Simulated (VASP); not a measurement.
# PtSe2 in VASP: relaxation of cell and atoms with PBEsol

Aim: the relaxation of cell and atoms of PtSe2 with PBEsol.

Program: VASP 6.6.1. These are calculated values, not measurements. Logs are shortened: lines on timing, memory, paths and dates and some standing lists are left out, and cuts for length are marked.

**1. The cell of the first run**

The cell holds a slab with vacuum, 6 atoms: a = 2.870 Å, b = 2.870 Å, c = 19.529 Å, α = 90.00°, β = 90.00°, γ = 120.00°.

**2. Relaxation of cell and atoms, PBEsol**

INCAR

```
SYSTEM = PtSe2
  PREC = Accurate
  ENCUT = 600
  EDIFF = 1E-7
  ISMEAR = -1
  SIGMA = 0.03
  LREAL = .False.
  LASPH = .True.
  NELM = 100
  ALGO = Normal
  ISIF = 3
  LWAVE = .False.
  LCHARG = .False.
  GGA = PS
  IBRION = 2
  NSW = 100
  EDIFFG = -0.01
```

KPOINTS

```
regular mesh
0
Gamma
  9 9 2
  0 0 0
```

POSCAR

```
PtSe2
1.0
    2.8698829100      0.0000000000      0.0000000000
   -1.4349414600      2.4853915100      0.0000000000
    0.0000000000      0.0000000000     19.5293100100
Pt Se
2 4
Direct
    0.6666666700      0.3333333300      0.1488397700
    0.3333333300      0.6666666700      0.8511602300
    0.3333333300      0.6666666700      0.2203746100
    0.6666666700      0.3333333300      0.9227490000
    0.3333333300      0.6666666700      0.0772510000
    0.6666666700      0.3333333300      0.7796253900
```

Potentials or basis: VASP PAW PBE potentials, release 64 (Pt, Se).

On the command line:

```
$ cat potpaw_PBE.64/Pt/POTCAR potpaw_PBE.64/Se/POTCAR > POTCAR
$ mpirun -np 1 vasp_std > vasp.out
```

OUTCAR:

```text
SYSTEM = PtSe2
   PREC = Accurate
   ENCUT = 600
   EDIFF = 1E-7
   ISMEAR = -1
   LREAL = .False.
   LASPH = .True.
   NELM = 100
   ISIF = 3
   GGA = PS
   IBRION = 2
   NSW = 100
   EDIFFG = -0.01

 ion  position               nearest neighbor table
   1  0.667  0.333  0.149-   3 2.17   3 2.17   3 2.17   5 2.17   5 2.17   5 2.17
   2  0.333  0.667  0.851-   6 2.17   6 2.17   6 2.17   4 2.17   4 2.17   4 2.17
   3  0.333  0.667  0.220-   1 2.17   1 2.17   1 2.17
   4  0.667  0.333  0.923-   2 2.17   2 2.17   2 2.17
   5  0.333  0.667  0.077-   1 2.17   1 2.17   1 2.17
   6  0.667  0.333  0.780-   2 2.17   2 2.17   2 2.17

  LATTYP: Found a hexagonal cell.
 ALAT       =     2.8698829100
 C/A-ratio  =     6.8049152605

  Lattice vectors:

 A1 = (   2.8698829100,   0.0000000000,   0.0000000000)
 A2 = (  -1.4349414600,   2.4853915100,   0.0000000000)
 A3 = (   0.0000000000,   0.0000000000,  19.5293100100)

Analysis of symmetry for initial positions (statically):
=====================================================================
 Subroutine PRICEL returns:
 Original cell was already a primitive cell.

 Routine SETGRP: Setting up the symmetry group for a
 hexagonal supercell.

 Subroutine GETGRP returns: Found 12 space group operations
 (whereof 12 operations were pure point group operations)
 out of a pool of 24 trial point group operations.

The static configuration has the point symmetry D_3d.

Analysis of symmetry for dynamics (positions and initial velocities):
=====================================================================
 Subroutine PRICEL returns:
 Original cell was already a primitive cell.

 Routine SETGRP: Setting up the symmetry group for a
 hexagonal supercell.

 Subroutine GETGRP returns: Found 12 space group operations
 (whereof 12 operations were pure point group operations)
 out of a pool of 24 trial point group operations.

The dynamic configuration has the point symmetry D_3d.

 Subroutine INISYM returns: Found 12 space group operations
 (whereof 12 operations are pure point group operations),
 and found     1 'primitive' translations

----------------------------------------------------------------------------------------

                                     Primitive cell

  volume of cell :     139.2983

  direct lattice vectors                    reciprocal lattice vectors
     2.869882910  0.000000000  0.000000000     0.348446272  0.201175549  0.000000000
    -1.434941460  2.485391510  0.000000000     0.000000000  0.402351097  0.000000000
     0.000000000  0.000000000 19.529310010     0.000000000  0.000000000  0.051205086

  length of vectors
     2.869882910  2.869882916 19.529310010     0.402351098  0.402351097  0.051205086

  position of ions in fractional coordinates (direct lattice)
     0.666666670  0.333333330  0.148839770
     0.333333330  0.666666670  0.851160230
     0.333333330  0.666666670  0.220374610
     0.666666670  0.333333330  0.922749000
     0.333333330  0.666666670  0.077251000
     0.666666670  0.333333330  0.779625390

  ion indices of the primitive-cell ions
   primitive index   ion index
                 1           1
                 2           2
                 3           3
                 4           4
                 5           5
                 6           6

----------------------------------------------------------------------------------------

 KPOINTS: regular mesh

Automatic generation of k-mesh.
 Grid dimensions read from file:
 generate k-points for:    9    9    2

 Generating k-lattice:

  Cartesian coordinates                     Fractional coordinates (reciprocal lattice)
     0.038716252  0.022352839  0.000000000     0.111111111  0.000000000  0.000000000
     0.000000000  0.044705677  0.000000000     0.000000000  0.111111111  0.000000000
     0.000000000  0.000000000  0.025602543     0.000000000  0.000000000  0.500000000

  Length of vectors
     0.044705678  0.044705677  0.025602543

  Shift w.r.t. Gamma in fractional coordinates (k-lattice)
     0.000000000  0.000000000  0.000000000

 Subroutine IBZKPT returns following result:
 ===========================================

 Found     24 irreducible k-points:

 Following reciprocal coordinates:
            Coordinates               Weight
  0.000000  0.000000  0.000000      1.000000
  0.111111  0.000000  0.000000      6.000000
  0.222222  0.000000  0.000000      6.000000
  0.333333  0.000000  0.000000      6.000000
  0.444444  0.000000  0.000000      6.000000
  0.111111  0.111111  0.000000      6.000000
[... 16 lines left out ...]
  0.333333  0.222222  0.500000     12.000000
  0.333333  0.333333  0.500000      2.000000
   k-points           NKPTS =     24   k-points in BZ     NKDIM =     24   number of bands    NBANDS=     26
   number of dos      NEDOS =    301   number of ions     NIONS =      6
   total plane-waves  NPLWV =  92160
   dimension x,y,z NGX =    24 NGY =   24 NGZ =  160
   dimension x,y,z NGXF=    48 NGYF=   48 NGZF=  320
   ions per type =               2   4
   NGX,Y,Z   is equivalent  to a cutoff of  13.90, 13.90, 13.62 a.u.
   NGXF,Y,Z  is equivalent  to a cutoff of  27.81, 27.81, 27.24 a.u.
 SYSTEM =  PtSe2
   PREC   = accura    normal or accurate (medium, high low for compatibility)
   ISTART =      0    job   : 0-new  1-cont  2-samecut
   ICHARG =      2    charge: 1-file 2-atom 10-const
   ISPIN  =      1    spin polarized calculation?
   LNONCOLLINEAR =      F non collinear calculations
   LSORBIT =      F    spin-orbit coupling
   LASPH  =      T    aspherical Exc in radial PAW
   ENCUT  =  600.0 eV  44.10 Ry    6.64 a.u.   5.73  5.73 39.00*2*pi/ulx,y,z
   NELM   =    100;   NELMIN=  2; NELMDL= -5     # of ELM steps
   EDIFF  = 0.1E-06   stopping-criterion for ELM
   LREAL  =      F    real-space projection
   EDIFFG = -.1E-01   stopping-criterion for IOM
   NSW    =    100    number of steps for IOM
   IBRION =      2    ionic relax: 0-MD 1-quasi-New 2-CG
   NFREE  =      1    steps in history (QN), initial steepest desc. (CG)
   ISIF   =      3    stress and relaxation
   ISYM   =      2    0-nonsym 1-usesym 2-fastsym
   POTIM  = 0.5000    time-step for ionic-motion
   TEBEG  =    0.0;   TEEND  =   0.0 temperature during run
   PSTRESS=    0.0 pullay stress
   NELECT =      44.0000    total number of electrons
   NUPDOWN=      -1.0000    fix difference up-down
   EMIN   =  10.00;   EMAX   =-10.00  energy-range for DOS
   EFERMI =   0.00;   METHOD = LEGACY
   ISMEAR =    -1;   SIGMA  =   0.03  broadening in eV -4-tet -1-fermi 0-gaus
   EFERMI_NEDOS =   21; number of points for ismear=-14 and -15
   IALGO  =     38    algorithm
   IMIX   =      4    mixing-type and parameters
     AMIX     =   0.40;   BMIX     =  1.00
     AMIX_MAG =   1.60;   BMIX_MAG =  1.00
  volume/ion in A,a.u.               =      23.22       156.67
  Fermi-wavevector in a.u.,A,eV,Ry     =   1.114920  2.106894 16.912680  1.243047
  Thomas-Fermi vector in A             =   2.251520
   LORBIT       =      0    0 simple, 1 ext, 2 COOP (PROOUT), +10 PAW based schemes
   GGA     = PS    functional components
   LHFCALC =     F    Hartree Fock is set to
   AEXX    =    0.0000 exact exchange contribution
   IVDW    =     0    specifies the selected vdW correction
   LEPSILON=     F    determine dielectric tensor
   LRPA    =     F    only Hartree local field effects (RPA)
 conjugate gradient relaxation of ions
 non-spin polarized calculation
  energy-cutoff  :      600.00
  volume of cell :      139.30
 maximum number of plane-waves:      4661
 NGX is ok and might be reduce to    24

--------------------------------------- Ionic step        1  -------------------------------------------

 number of electron      44.0000006 magnetization

 Free energy of the ion-electron system (eV)
  ---------------------------------------------------
  ext. energy  EPLUGINS =         0.00000000
  ---------------------------------------------------
  free energy    TOTEN  =       -11.58294075 eV

  energy without entropy =      -11.56596886  energy(sigma->0) =      -11.57445481

------------------------ aborting loop because EDIFF is reached ----------------------------------------

  FORCE on cell =-STRESS in cart. coord.  units (eV):
  Direction    XX          YY          ZZ          XY          YZ          ZX
  --------------------------------------------------------------------------------------
  -------------------------------------------------------------------------------------
  Total       85.6278169     85.6278172     86.8861853     -0.0000002     -0.0000000      0.0000000
  in kB      984.8714906    984.8714938    999.3449555     -0.0000020     -0.0000000      0.0000000
  external PRESSURE =     989.6959800 kB  Pullay stress =       0.0000000 kB
[... 101 lines left out ...]
  FREE ENERGIE OF THE ION-ELECTRON SYSTEM (eV)
  ---------------------------------------------------
  free  energy   TOTEN  =        -6.6826156510 eV

  energy  without entropy=       -6.5684909711  energy(sigma->0) =       -6.62555331

 E-fermi :  -1.1258     XC(G=0):  -6.0662

 val. band max:       -1.1338268035   @ k =   0.4444   0.0000   0.5000
 cond. band min:      -1.1108442849   @ k =   0.4444   0.1111   0.5000
 fundamental gap:      0.0229825186
 Fermi energy:        -1.1257604628

 k-point     1 :       0.0000    0.0000    0.0000
  band No.  band energies     occupation
      1     -14.2235      2.00000
      2     -13.5706      2.00000
      3     -13.5502      2.00000
      4     -13.4205      2.00000
      5      -5.5974      2.00000
      6      -4.9697      2.00000
[... 685 lines left out ...]
     25      -0.6087      0.00000
     26      -0.6087      0.00000

[... ionic steps 4 to 23 ...]

--------------------------------------- Ionic step       24  -------------------------------------------

 number of electron      43.9999998 magnetization

------------------------ aborting loop because EDIFF is reached ----------------------------------------

  FORCE on cell =-STRESS in cart. coord.  units (eV):
  Direction    XX          YY          ZZ          XY          YZ          ZX
  --------------------------------------------------------------------------------------
  -------------------------------------------------------------------------------------
  Total       -0.0244378     -0.0244378     -0.0403943      0.0000000      0.0000000      0.0000000
  in kB       -0.1947104     -0.1947104     -0.3218448      0.0000000      0.0000000      0.0000000
  external PRESSURE =      -0.2370885 kB  Pullay stress =       0.0000000 kB
[... 65 lines left out ...]
  energy  without entropy=      -29.1339752038  energy(sigma->0) =      -29.13931201

--------------------------------------- Ionic step       26  -------------------------------------------

 number of electron      43.9999998 magnetization

 Free energy of the ion-electron system (eV)
  ---------------------------------------------------
  ext. energy  EPLUGINS =         0.00000000
  ---------------------------------------------------
  free energy    TOTEN  =       -29.14467651 eV

  energy without entropy =      -29.13408746  energy(sigma->0) =      -29.13938199

 E-fermi :   1.8790     XC(G=0):  -7.2120

 val. band max:        1.8774810669   @ k =   0.3333   0.2222   0.5000
 cond. band min:       1.9186847505   @ k =   0.3333   0.0000   0.0000
 fundamental gap:      0.0412036836
 Fermi energy:         1.8789884757

 k-point     1 :       0.0000    0.0000    0.0000
  band No.  band energies     occupation
      1     -13.7154      2.00000
      2     -13.2757      2.00000
      3     -12.1077      2.00000
      4     -11.6106      2.00000
      5      -5.3599      2.00000
      6      -4.2856      2.00000
[... 718 lines left out ...]
  FREE ENERGIE OF THE ION-ELECTRON SYSTEM (eV)
  ---------------------------------------------------
  free  energy   TOTEN  =       -29.1446765125 eV

  energy  without entropy=      -29.1340874617  energy(sigma->0) =      -29.13938199

 reached required accuracy - stopping structural energy minimisation
```

It took 63 min on 1 thread of Intel Xeon Platinum 8259CL at 2.50GHz (Skylake/Cascade Lake), shared host; peak memory 0.37 GiB.

Results:

| Item | Value |
| --- | --- |
| Free energy | -29.1447 eV |
| Relaxed cell | a = 3.546 Å, b = 3.546 Å, c = 18.466 Å, α = 90.00°, β = 90.00°, γ = 120.00° |
| Space group after relaxing (to 0.1 Å) | P-3m1 (No. 164) |
| Band gap on the k mesh | zero (bands 22 and 23 overlap by 1.05 eV) |

Final structure:
```
CELL_PARAMETERS angstrom
3.54580 0.00000 0.00000
-1.77290 3.07075 0.00000
0.00000 0.00000 18.46598
ATOMIC_POSITIONS crystal
Pt 0.66667 0.33333 0.14845
Pt 0.33333 0.66667 0.85155
Se 0.33333 0.66667 0.23141
Se 0.66667 0.33333 0.93143
Se 0.33333 0.66667 0.06857
Se 0.66667 0.33333 0.76859
```

Caveat: there is no dipole correction, which matters where the two faces differ; the relaxation moved the vacuum too, so the length across it says nothing of the material; the PAW data sets were made with another functional, which shifts forces and pressure a little; spin-orbit coupling is left out, which moves the levels of the heavy elements.

The gap in the log of VASP goes by the Fermi energy; the results here count the filled bands.